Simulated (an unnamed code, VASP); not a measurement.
# ZrS in VASP and in the unnamed code

File POSCAR:

```
ZrS
1.0
    0.0000000000      2.6908384368      2.6516514692
    2.6908384368      0.0000000000      2.6516514692
    2.6908384368      2.6908384368      0.0000000000
Zr S
1 1
Direct
    0.0000000000      0.0000000000      0.0000000000
    0.5000000000      0.5000000000      0.5000000000
```

File INCAR.step1:

```
ALGO = Normal ; EDIFF = 1E-4
ENCUT = 520 ; GGA = PE
ISMEAR = 0 ; LASPH = True
LCHARG = False ; LREAL = False
LWAVE = True ; NBANDS = 16
NELM = 100 ; PREC = Accurate
SIGMA = 0.15
```

The input INCAR.step2:

```
ALGO = Normal ; EDIFF = 1E-6
ENCUT = 520 ; ISIF = 2
ISMEAR = 0 ; ISTART = 1
LASPH = True ; LCHARG = False
LMIXTAU = True ; LREAL = False
LWAVE = False ; METAGGA = R2SCAN
NBANDS = 16 ; NELM = 100
PREC = Accurate ; SIGMA = 0.15
```

Contents of KPOINTS:

```
k-points
0
Gamma
  20 20 20
```

Input for the unnamed code:

```yaml
crystal:
  lattice:
    - [0.0, 2.6908384368, 2.6516514692]
    - [2.6908384368, 0.0, 2.6516514692]
    - [2.6908384368, 2.6908384368, 0.0]
  atoms:
    - { symbol: Zr, position: [0.0, 0.0, 0.0] }
    - { symbol: S, position: [0.5, 0.5, 0.5] }
basis:
  ecutwfc: 500
kpoints:
  mp_grid: { grid: [20, 20, 20] }
hamiltonian:
  xc: r2scan
scf:
  occupations: { method: gaussian, width: 0.15 }
output:
  forces: true
  stress: true
  eigenvalues: true
```

Change from the starting cell: strain +0.030 along x and y, +0.015 along z, atoms carried along.

Alike in both runs: task single point; functional r2SCAN; k mesh 20 × 20 × 20; occupations gaussian, width 0.15 eV; no spin polarisation.

|  | VASP | unnamed code |
| --- | --- | --- |
| version | VASP 6.6.1 | unnamed code |
| potentials or method | VASP PAW PBE potentials, release 64 (Zr_sv, S) | scalar-relativistic, plane waves, PAW |
| plane-wave cutoff (eV) | 520 | 500 |
| valence electrons in the cell | 18 | 18 |

```csv
,VASP,unnamed code,unnamed code less VASP
gap on the k mesh at the Fermi level (eV),none,none,-
pressure (GPa),-8.8,-8.7,+0.01
"traceless stress, the component that is largest in VASP (GPa)",1.95,1.95,-0.005
```

VASP's potentials were made for PBE, not for r2SCAN. A gap of «none» marks a metal or a gap that the smearing closes.

Cost of the runs:

- unnamed code: 11 s of wall time on 2 threads of an Intel Xeon 6975P-C (Granite Rapids), started by `dft run input.yaml --threads 2 --pin off --max-ram 5120MiB --backend cpu --events-out ev --progress --plain --runs-dir out`.

Each time is that of a single run on a shared host, so it is rough. A run may also have computed things that aren't shown. The unnamed code was a development build.
